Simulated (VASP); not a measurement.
## Si12N16O (a cell with a defect): single point with PBE

The system is Si12N16O (a cell with a defect).

```
Si N O
1.0
     7.66339    0.00000    0.00000
    -3.83169    6.63669    0.00000
     0.00000    0.00000    5.85228
Si N O
12 16 1
Cartesian
  -1.3614 5.4957 2.1743
  2.2193 1.5445 0.7385
  4.0733 3.9032 0.7929
  -0.2212 2.6514 2.2018
  1.5730 5.0719 2.1754
  5.2130 1.1289 0.7404
  -1.4656 5.5029 5.0930
  2.3012 1.5605 3.6743
  4.0222 4.6595 3.8018
  -0.2380 2.6965 5.1103
  1.5689 5.0975 5.1077
  5.1488 1.1912 3.6727
  -0.0218 4.3869 2.1244
  3.8297 2.1835 0.8088
  4.8468 4.5223 2.2274
  -1.4016 6.4549 0.7140
  2.4482 4.6156 0.7198
  1.3734 1.9544 2.2080
  -1.0157 2.1374 0.7365
  5.2827 0.1745 2.1952
  -0.0320 4.4299 5.1242
  3.8371 2.2403 3.6946
  5.0091 4.2047 5.2383
  -1.1822 6.4391 3.6177
  2.2828 4.5003 3.6359
  1.3933 2.0222 5.1333
  -1.0430 2.1926 3.6494
  5.2143 0.1903 5.1372
  0.2324 -0.4198 -1.5980
```

```
Program                : VASP 6.6.1
Task                   : single point
Functional             : PBE
Potentials or basis    : VASP PAW PBE potentials, release 64 (Si, N, O)
Cutoff                 : 520 eV
k mesh                 : 1 × 1 × 1, shifted
Occupations            : fermi-dirac, width 0.01 eV
Spin                   : no spin polarisation
Dipole correction      : no
Charge                 : -2
Further INCAR settings : LREAL = Auto; ALGO = Normal; EDIFF = 1e-06; NBANDS = 87; ISYM = -1; NELECT = 136.0
```

The largest force is 0.171 eV/Å.

Forces in eV/Å, atoms in the order of the input:
```
Si   0.007 -0.004 -0.009
Si   0.004 -0.006  0.001
Si  -0.007 -0.009  0.004
Si   0.000  0.002  0.000
Si  -0.005  0.001  0.001
Si   0.010  0.008 -0.001
Si   0.021 -0.001  0.008
Si  -0.030 -0.002 -0.001
Si  -0.003 -0.162 -0.055
Si   0.002 -0.004 -0.001
Si   0.001  0.004  0.004
Si   0.039 -0.009 -0.001
N   -0.002 -0.001  0.001
N   -0.001  0.003  0.000
N   -0.009  0.004  0.007
N   -0.005  0.002  0.003
N    0.005  0.000  0.002
N   -0.001 -0.001  0.003
N   -0.004 -0.002  0.001
N    0.000 -0.002  0.004
N   -0.002 -0.002  0.000
N    0.000  0.024  0.000
N   -0.012  0.012 -0.003
N   -0.021  0.004  0.002
N    0.011  0.010 -0.003
N   -0.001 -0.004 -0.002
N   -0.005 -0.004 -0.002
N   -0.001  0.000 -0.002
O    0.008  0.139  0.037
```

Levels at points of the mesh, in eV from the Fermi level:
```csv
k point,band 66,band 67,band 68,band 69,band 70,band 71
"(0.25, 0.25, 0.25)",-0.75,-0.47,-0.28,3.82,4.23,4.50
```

Run time: 2.8 min on 1 thread of AMD EPYC 7R43 64-Core Processor (Zen 3), with other jobs on the host, peak memory 0.37 GiB.

Caveat: the cell carries a net charge on a neutralising background, which shifts energy and pressure; the cell is charged against a uniform background, so pressure and absolute levels hang on convention.
